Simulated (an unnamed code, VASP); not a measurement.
# One calculation of TiGe4, two programs

```
CELL_PARAMETERS angstrom
2.32413 -2.51722 0.00000
2.32413 2.51722 0.00000
0.00000 0.00000 7.50094
ATOMIC_POSITIONS crystal
Ti 0.00000 0.00000 0.50000
Ge 0.00000 0.00000 0.00000
Ge 0.50000 0.50000 0.35746
Ge 0.50000 0.50000 0.64254
Ge 0.50000 0.50000 0.00000
```

Alike in both runs: task single point; functional PBE; k mesh 6 × 6 × 2; occupations gaussian, width 0.1 eV; no spin polarisation.

```csv
,VASP,unnamed code
version,VASP 6.6.1,unnamed code
potentials or method,"VASP PAW PBE potentials, release 64 (Ti_sv, Ge_d)","scalar-relativistic, plane waves, PAW"
plane-wave cutoff (eV),520,420
valence electrons in the cell,68,68
```

VASP gave:

```
gap on the k mesh at the Fermi level (eV)                     : none
pressure (GPa)                                                : 17.5
traceless stress, the component that is largest in VASP (GPa) : -14.63
rms of the force components (eV/Å)                            : 2.023
```

Q: Estimate the unnamed code's values.

A: gap on the k mesh at the Fermi level (eV): none; pressure (GPa): 17.5; traceless stress, the component that is largest in VASP (GPa): -14.64; rms of the force components (eV/Å): 2.019.

Atom by atom the forces differ by 0.004 eV/Å (rms over components). A gap of «none» marks a metal or a gap that the smearing closes. The functional is the same, so the differences come from potentials, cutoffs and numerics.

The k mesh is coarse, so the values compare programs but aren't converged.

Time and hardware:

|  | VASP | unnamed code |
| --- | --- | --- |
| wall time | not given | 11 s |
| run on | 1 core | 1 thread |
| processor | Intel Xeon 6975P-C (Granite Rapids) | Intel Xeon at 2.5 GHz (Skylake/Cascade Lake) |
| launch command | `mpirun -np 1 vasp_std > vasp.out` | `dft run input.yaml --threads 1 --pin off --max-ram 2560MiB --backend cpu --events-out ev --progress --plain --runs-dir out` |

Each time is that of a single run on a shared host, so it is rough. A run may also have computed things that aren't shown. The unnamed code was a development build.
